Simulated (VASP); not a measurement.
# Re (P6_3/mmc) in VASP: further runs

The runs below take Re through single point, with LDA.

All numbers are computed with VASP 6.6.1; they aren't measurements. Logs are shortened: lines on timing, memory, paths and dates and some standing lists are left out, and cuts for length are marked.

### Step 1. The cell of the first run

The structure is hexagonal, space group P6_3/mmc (No. 194). Conventional cell: a = 2.577 Å, b = 2.577 Å, c = 4.162 Å, α = 90.00°, β = 90.00°, γ = 120.00°. Within 3.4 Å of Re (site symmetry -6m2) lie 12 Re at 2.56 to 2.58 Å.

### Step 2. Single point, LDA (equal xx and yy strain of -1 %)

File INCAR:

```
PREC = Accurate ; ENCUT = 600
EDIFF = 1E-6 ; ISMEAR = -1
SIGMA = 0.05 ; LREAL = F
LASPH = T ; NELM = 120
ALGO = Normal ; ISIF = 2
LWAVE = F ; LCHARG = T
LELF = T ; LVHAR = T
NBANDS = 14 ; GGA_COMPAT = F
```

File KPOINTS:

```
regular mesh
0
Gamma
  14 14 8
```

File POSCAR:

```
Re
1.0
    2.5768720617      0.0000000000      0.0000000000
   -1.2884360308      2.2316366677      0.0000000000
    0.0000000000      0.0000000000      4.1620000000
Re
2
Direct
    0.3333333333      0.6666666667      0.2500000000
    0.6666666667      0.3333333333      0.7500000000
```

Potentials or basis: VASP PAW LDA potentials, release 64 (Re).

On the command line:

```console
cat potpaw_LDA.64/Re/POTCAR > POTCAR
mpirun -np 1 vasp_std > vasp.out
```

OUTCAR:

```text
PREC = Accurate
   ENCUT = 600
   EDIFF = 1E-6
   ISMEAR = -1
   LREAL = F
   LASPH = T
   NELM = 120
   ISIF = 2

 ion  position               nearest neighbor table
   1  0.333  0.667  0.250-   2 2.56   2 2.56   2 2.56   2 2.56   2 2.56   2 2.56
   2  0.667  0.333  0.750-   1 2.56   1 2.56   1 2.56   1 2.56   1 2.56   1 2.56

  LATTYP: Found a hexagonal cell.
 ALAT       =     2.5768720617
 C/A-ratio  =     1.6151364524

  Lattice vectors:

 A1 = (   2.5768720617,   0.0000000000,   0.0000000000)
 A2 = (  -1.2884360308,   2.2316366677,   0.0000000000)
 A3 = (   0.0000000000,   0.0000000000,   4.1620000000)

Analysis of symmetry for initial positions (statically):
=====================================================================
 Subroutine PRICEL returns:
 Original cell was already a primitive cell.

 Routine SETGRP: Setting up the symmetry group for a
 hexagonal supercell.

 Subroutine GETGRP returns: Found 24 space group operations
 (whereof 12 operations were pure point group operations)
 out of a pool of 24 trial point group operations.

The static configuration has the point symmetry D_3d.
 The point group associated with its full space group is D_6h.

Analysis of symmetry for dynamics (positions and initial velocities):
=====================================================================
 Subroutine PRICEL returns:
 Original cell was already a primitive cell.

 Routine SETGRP: Setting up the symmetry group for a
 hexagonal supercell.

 Subroutine GETGRP returns: Found 24 space group operations
 (whereof 12 operations were pure point group operations)
 out of a pool of 24 trial point group operations.

The dynamic configuration has the point symmetry D_3d.
 The point group associated with its full space group is D_6h.

 Subroutine INISYM returns: Found 24 space group operations
 (whereof 12 operations are pure point group operations),
 and found     1 'primitive' translations

----------------------------------------------------------------------------------------

                                     Primitive cell

  volume of cell :      23.9342

  direct lattice vectors                    reciprocal lattice vectors
     2.576872062  0.000000000  0.000000000     0.388067384  0.224050809  0.000000000
    -1.288436031  2.231636668  0.000000000     0.000000000  0.448101617  0.000000000
     0.000000000  0.000000000  4.162000000     0.000000000  0.000000000  0.240269101

  length of vectors
     2.576872062  2.576872062  4.162000000     0.448101617  0.448101617  0.240269101

  position of ions in fractional coordinates (direct lattice)
     0.333333333  0.666666667  0.250000000
     0.666666667  0.333333333  0.750000000

  ion indices of the primitive-cell ions
   primitive index   ion index
                 1           1
                 2           2

----------------------------------------------------------------------------------------

 KPOINTS: regular mesh

Automatic generation of k-mesh.
 Grid dimensions read from file:
 generate k-points for:   14   14    8

 Generating k-lattice:

  Cartesian coordinates                     Fractional coordinates (reciprocal lattice)
     0.027719099  0.016003629  0.000000000     0.071428571  0.000000000  0.000000000
     0.000000000  0.032007258  0.000000000     0.000000000  0.071428571  0.000000000
     0.000000000  0.000000000  0.030033638     0.000000000  0.000000000  0.125000000

  Length of vectors
     0.032007258  0.032007258  0.030033638

  Shift w.r.t. Gamma in fractional coordinates (k-lattice)
     0.000000000  0.000000000  0.000000000

 Subroutine IBZKPT returns following result:
 ===========================================

 Found    120 irreducible k-points:

 Following reciprocal coordinates:
            Coordinates               Weight
  0.000000  0.000000  0.000000      1.000000
  0.071429  0.000000  0.000000      6.000000
  0.142857 -0.000000  0.000000      6.000000
  0.214286 -0.000000  0.000000      6.000000
  0.285714 -0.000000  0.000000      6.000000
  0.357143 -0.000000  0.000000      6.000000
[... 16 lines left out ...]
  0.285714  0.285714  0.000000      6.000000
  0.357143  0.285714  0.000000      6.000000
 [... further k-points ...]
   k-points           NKPTS =    120   k-points in BZ     NKDIM =    120   number of bands    NBANDS=     14
   number of dos      NEDOS =    301   number of ions     NIONS =      2
   total plane-waves  NPLWV =  20736
   dimension x,y,z NGX =    24 NGY =   24 NGZ =   36
   dimension x,y,z NGXF=    48 NGYF=   48 NGZF=   72
   ions per type =               2
   NGX,Y,Z   is equivalent  to a cutoff of  15.48, 15.48, 14.38 a.u.
   NGXF,Y,Z  is equivalent  to a cutoff of  30.97, 30.97, 28.76 a.u.
 SYSTEM =  unknown system
   PREC   = accura    normal or accurate (medium, high low for compatibility)
   ISTART =      0    job   : 0-new  1-cont  2-samecut
   ICHARG =      2    charge: 1-file 2-atom 10-const
   ISPIN  =      1    spin polarized calculation?
   LNONCOLLINEAR =      F non collinear calculations
   LSORBIT =      F    spin-orbit coupling
   LASPH  =      T    aspherical Exc in radial PAW
   ENCUT  =  600.0 eV  44.10 Ry    6.64 a.u.   5.15  5.15  8.31*2*pi/ulx,y,z
   NELM   =    120;   NELMIN=  2; NELMDL= -5     # of ELM steps
   EDIFF  = 0.1E-05   stopping-criterion for ELM
   LREAL  =      F    real-space projection
   EDIFFG = 0.1E-04   stopping-criterion for IOM
   NSW    =      0    number of steps for IOM
   IBRION =     -1    ionic relax: 0-MD 1-quasi-New 2-CG
   NFREE  =      0    steps in history (QN), initial steepest desc. (CG)
   ISIF   =      2    stress and relaxation
   ISYM   =      2    0-nonsym 1-usesym 2-fastsym
   POTIM  = 0.5000    time-step for ionic-motion
   TEBEG  =    0.0;   TEEND  =   0.0 temperature during run
   PSTRESS=    0.0 pullay stress
   NELECT =      14.0000    total number of electrons
   NUPDOWN=      -1.0000    fix difference up-down
   EMIN   =  10.00;   EMAX   =-10.00  energy-range for DOS
   EFERMI =   0.00;   METHOD = LEGACY
   ISMEAR =    -1;   SIGMA  =   0.05  broadening in eV -4-tet -1-fermi 0-gaus
   EFERMI_NEDOS =   21; number of points for ismear=-14 and -15
   IALGO  =     38    algorithm
   IMIX   =      4    mixing-type and parameters
     AMIX     =   0.40;   BMIX     =  1.00
     AMIX_MAG =   1.60;   BMIX_MAG =  1.00
  volume/ion in A,a.u.               =      11.97        80.76
  Fermi-wavevector in a.u.,A,eV,Ry     =   1.369130  2.587281 25.504353  1.874517
  Thomas-Fermi vector in A             =   2.495033
   LORBIT       =      0    0 simple, 1 ext, 2 COOP (PROOUT), +10 PAW based schemes
   GGA     = CA    functional components
   LHFCALC =     F    Hartree Fock is set to
   AEXX    =    0.0000 exact exchange contribution
   IVDW    =     0    specifies the selected vdW correction
   LEPSILON=     F    determine dielectric tensor
   LRPA    =     F    only Hartree local field effects (RPA)
 non-spin polarized calculation
  energy-cutoff  :      600.00
  volume of cell :       23.93
 maximum number of plane-waves:       814
 NGX is ok and might be reduce to    24

 number of electron      14.0000000 magnetization

 Free energy of the ion-electron system (eV)
  ---------------------------------------------------
  ext. energy  EPLUGINS =         0.00000000
  ---------------------------------------------------
  free energy    TOTEN  =       -26.07629145 eV

  energy without entropy =      -26.06605980  energy(sigma->0) =      -26.07117562

 E-fermi :  10.7006     XC(G=0): -14.9802

 val. band max:       10.6670828947   @ k =   0.0714   0.0000   0.1250
 cond. band min:      10.7109677123   @ k =   0.1429  -0.0000   0.0000
 fundamental gap:      0.0438848176
 Fermi energy:        10.7005752904

 k-point     1 :       0.0000    0.0000    0.0000
  band No.  band energies     occupation
      1      -0.4833      2.00000
      2       2.4007      2.00000
      3       8.4143      2.00000
      4       8.4143      2.00000
      5       8.4452      2.00000
      6       9.5781      2.00000
      7       9.5781      2.00000
      8      10.8215      0.16342
      9      10.8215      0.16342
     10      12.1651      0.00000
     11      15.0630      0.00000
     12      15.0630      0.00000
     13      23.6213      0.00000
     14      25.0587      0.00000

 k-point     2 :       0.0714    0.0000    0.0000
  band No.  band energies     occupation
      1      -0.2123      2.00000
      2       2.6558      2.00000
      3       7.7770      2.00000
      4       8.6685      2.00000
      5       8.9847      2.00000
      6       9.3811      2.00000
      7       9.8222      2.00000
      8      10.3308      1.99877
      9      10.5934      1.78993
     10      11.3450      0.00001
     11      15.2376      0.00000
     12      16.3484      0.00000
     13      23.7239      0.00000
     14      25.6923      0.00000

 k-point     3 :       0.1429   -0.0000    0.0000
  band No.  band energies     occupation
      1       0.5458      2.00000
      2       3.3128      2.00000
      3       7.0504      2.00000
      4       8.7601      2.00000
      5       8.8251      2.00000
      6       9.4171      2.00000
      7       9.7337      2.00000
      8      10.0461      2.00000
      9      10.5377      1.92595
     10      10.7110      0.89645
     11      15.6271      0.00000
     12      18.5274      0.00000
     13      23.7658      0.00000
     14      27.4041      0.00000
[... 324 lines left out ...]
 k-point    23 :       0.2857    0.2857    0.0000
  band No.  band energies     occupation
      1       3.7077      2.00000
      2       5.3042      2.00000
      3       5.7994      2.00000
      4       6.5317      2.00000
      5       7.5699      2.00000
      6       8.5464      2.00000
      7      10.3210      1.99899
      8      13.6961      0.00000
      9      15.4416      0.00000
     10      15.5509      0.00000
     11      19.3380      0.00000
     12      20.0058      0.00000
     13      21.6407      0.00000
     14      26.7146      0.00000

 k-point    24 :       0.3571    0.2857    0.0000
  band No.  band energies     occupation
      1       3.5931      2.00000
      2       5.6298      2.00000
      3       5.6976      2.00000
      4       6.8051      2.00000
      5       7.7598      2.00000
      6       8.1929      2.00000
      7      10.6163      1.68707
      8      14.3778      0.00000
      9      15.0735      0.00000
     10      15.3609      0.00000
     11      19.1696      0.00000
     12      19.3257      0.00000
     13      21.3410      0.00000
     14      28.4365      0.00000

 [... further k-points ...]

------------------------ aborting loop because EDIFF is reached ----------------------------------------

  FORCE on cell =-STRESS in cart. coord.  units (eV):
  Direction    XX          YY          ZZ          XY          YZ          ZX
  --------------------------------------------------------------------------------------
  -------------------------------------------------------------------------------------
  Total       17.0236703     17.0236703     16.8236405      0.0000000      0.0000000      0.0000000
  in kB     1139.5814246   1139.5814245   1126.1912265      0.0000000      0.0000000      0.0000000
  external PRESSURE =    1135.1180252 kB  Pullay stress =       0.0000000 kB

 VOLUME and BASIS-vectors are now :
 -----------------------------------------------------------------------------
  energy-cutoff  :      600.00
  volume of cell :       23.93
      direct lattice vectors                 reciprocal lattice vectors
     2.576872062  0.000000000  0.000000000     0.388067384  0.224050809  0.000000000
    -1.288436031  2.231636668  0.000000000     0.000000000  0.448101617  0.000000000
     0.000000000  0.000000000  4.162000000     0.000000000  0.000000000  0.240269101

 POSITION                                       TOTAL-FORCE (eV/Angst)
 -----------------------------------------------------------------------------------
     -0.00000      1.48776      1.04050         0.000000     -0.000000      0.000000
      1.28844      0.74388      3.12150        -0.000000      0.000000      0.000000
 -----------------------------------------------------------------------------------
    total drift:                                0.000000     -0.000000     -0.000000

  FREE ENERGIE OF THE ION-ELECTRON SYSTEM (eV)
  ---------------------------------------------------
  free  energy   TOTEN  =       -26.0762914471 eV

  energy  without entropy=      -26.0660597981  energy(sigma->0) =      -26.07117562
```

Wall time 31 s (1 thread of Intel Xeon (Emerald Rapids), shared host); peak memory 0.17 GiB.

What came out:

```
Free energy            : -26.0763 eV
Pressure               : 113.5 GPa
Band gap on the k mesh : zero (bands 7 and 8 overlap by 4.42 eV)
```

Levels at points of the mesh, in eV from the Fermi level:
| k point | band 3 | band 4 | band 5 | band 6 | band 7 | band 8 | band 9 | band 10 | band 11 | band 12 |
| --- | --- | --- | --- | --- | --- | --- | --- | --- | --- | --- |
| (0.00, 0.00, 0.00) | -2.29 | -2.29 | -2.26 | -1.12 | -1.12 | 0.12 | 0.12 | 1.46 | 4.36 | 4.36 |
| (0.50, 0.00, 0.00) | -6.96 | -2.76 | -1.67 | -1.55 | -0.70 | 5.36 | 5.94 | 6.12 | 8.21 | 9.32 |
| (0.00, 0.00, 0.50) | -2.97 | -2.97 | -2.44 | -2.44 | -2.44 | -2.44 | 3.37 | 3.37 | 3.37 | 3.37 |
| (0.50, 0.00, 0.50) | -5.54 | -5.54 | 0.39 | 0.39 | 1.65 | 1.65 | 5.79 | 5.79 | 6.42 | 6.42 |

Caveat: the cell differs from its parent crystal (equal xx and yy strain of -1 %); the cell stands under pressure; spin-orbit coupling is left out, which moves the levels of the heavy elements.

### Step 3. Single point, LDA (zz strain of -2 %)

File INCAR:

```
SYSTEM = Re
  ALGO = Normal
  EDIFF = 1E-6
  ENCUT = 600
  GGA = CA
  GGA_COMPAT = .FALSE.
  ISIF = 2
  ISMEAR = -1
  LASPH = .TRUE.
  LCHARG = .FALSE.
  LREAL = .FALSE.
  LWAVE = .FALSE.
  NBANDS = 14
  NELM = 120
  PREC = Accurate
  SIGMA = 0.05
```

File KPOINTS:

```
k-points
0
G
  14 14 8
  0 0 0
```

File POSCAR:

```
Re
1.0
    2.6029010724      0.0000000000      0.0000000000
   -1.3014505362      2.2541784522      0.0000000000
    0.0000000000      0.0000000000      4.0787600000
Re
2
Direct
    0.3333333333      0.6666666667      0.2500000000
    0.6666666667      0.3333333333      0.7500000000
```

Potentials or basis: VASP PAW LDA potentials, release 64 (Re).

On the command line:

```console
cat potpaw_LDA.64/Re/POTCAR > POTCAR
mpirun -np 1 vasp_std > vasp.out
```

Run time: 32 s. Hardware: 1 thread of Intel Xeon (Emerald Rapids), shared host; peak memory 0.17 GiB.

It converged, with:

| Quantity | Value |
| --- | --- |
| Free energy | -26.0407 eV |
| Pressure | 113.8 GPa |
| Band gap on the k mesh | zero (bands 7 and 8 overlap by 4.62 eV) |

Stress tensor (GPa, compression positive):
```
105.87   0.00   0.00
  0.00 105.87   0.00
  0.00   0.00 129.61
```

Levels at points of the mesh, in eV from the Fermi level:
| k point | band 5 | band 6 | band 7 | band 8 | band 9 | band 10 |
| --- | --- | --- | --- | --- | --- | --- |
| (0.00, 0.00, 0.00) | -1.75 | -1.05 | -1.05 | -0.22 | -0.22 | 1.91 |
| (0.50, 0.00, 0.00) | -1.65 | -1.29 | -0.40 | 5.03 | 5.91 | 6.23 |
| (0.00, 0.00, 0.50) | -2.60 | -2.60 | -2.60 | -2.60 | 3.44 | 3.44 |
| (0.50, 0.00, 0.50) | 0.26 | 0.26 | 1.67 | 1.67 | 5.54 | 5.54 |

Caveat: the cell differs from its parent crystal (zz strain of -2 %); the stress differs along the axes, from 106 to 130 GPa; spin-orbit coupling is left out, which moves the levels of the heavy elements.

The gap in the log of VASP goes by the Fermi energy; the results here count the filled bands.